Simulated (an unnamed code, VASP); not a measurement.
## RbCl in VASP and in the unnamed code

File INCAR:

```
PREC = Accurate ; ENCUT = 500
EDIFF = 1E-6 ; ISMEAR = -1
SIGMA = 0.05 ; LREAL = F
LASPH = T ; NELM = 120
ALGO = Normal ; ISIF = 2
LWAVE = F ; LCHARG = T
GGA = PS ; LELF = T
LVHAR = T ; NBANDS = 15
GGA_COMPAT = F
```

KPOINTS

```
Automatic mesh
0
Gamma
  7 7 7
```

Contents of POSCAR:

```
RbCl
1.0
    0.0000000000      3.2071649199      3.2071649199
    3.2071649199      0.0000000000      3.2071649199
    3.2071649199      3.2071649199      0.0000000000
Rb Cl
1 1
Direct
    0.0000000000      0.0000000000      0.0000000000
    0.5000000000      0.5000000000      0.5000000000
```

input.yaml

```yaml
crystal:
  lattice:
    - [0.0, 3.2071649199, 3.2071649199]
    - [3.2071649199, 0.0, 3.2071649199]
    - [3.2071649199, 3.2071649199, 0.0]
  atoms:
    - { symbol: Rb, position: [0.0, 0.0, 0.0] }
    - { symbol: Cl, position: [0.5, 0.5, 0.5] }
kpoints:
  mp_grid: { grid: [7, 7, 7] }
scf:
  occupations: { method: fermi_dirac, width: 0.05 }
hamiltonian:
  xc: pbesol
  pseudopotentials: { kind: all_electron, lapw: { basis_error: 0.001 } }
output:
  forces: true
  stress: true
  eigenvalues: true
```

Change from the starting cell: volume scaled by 0.94.

Alike in both runs: task single point; functional PBEsol; k mesh 7 × 7 × 7; occupations fermi-dirac, width 0.05 eV; no spin polarisation.

```csv
,VASP,unnamed code
version,VASP 6.6.1,unnamed code
potentials or method,"VASP PAW PBE potentials, release 64 (Rb_sv, Cl), cutoff 500 eV","all-electron LAPW, scalar-relativistic"
```

```csv
,VASP,unnamed code,unnamed code less VASP
gap on the k mesh at the Fermi level (eV),5.08,5.08,+0.005
least direct gap on the mesh (eV),5.08,5.08,+0.005
pressure (GPa),1.2,1.1,-0.03
```

VASP's potentials were made for PBE, not for PBEsol. The unnamed code ran all-electron here, and VASP with PAW potentials.

Run times:

|  | VASP | unnamed code |
| --- | --- | --- |
| wall time | not given | 4.2 s |
| run on | 1 core | 1 thread |
| processor | AMD EPYC 7R43 (Zen 3) | Arm Neoverse V1 |
| launch command | `mpirun -np 1 vasp_std > vasp.out` | `dft run input.yaml --threads 1 --pin off --max-ram 3072MiB --backend cpu --events-out ev --progress --plain --runs-dir out` |

Each run was timed once on a host shared with other jobs, which can slow it. A time includes anything else that the run computed. The unnamed code was a development build. These times show the scale of the cost.
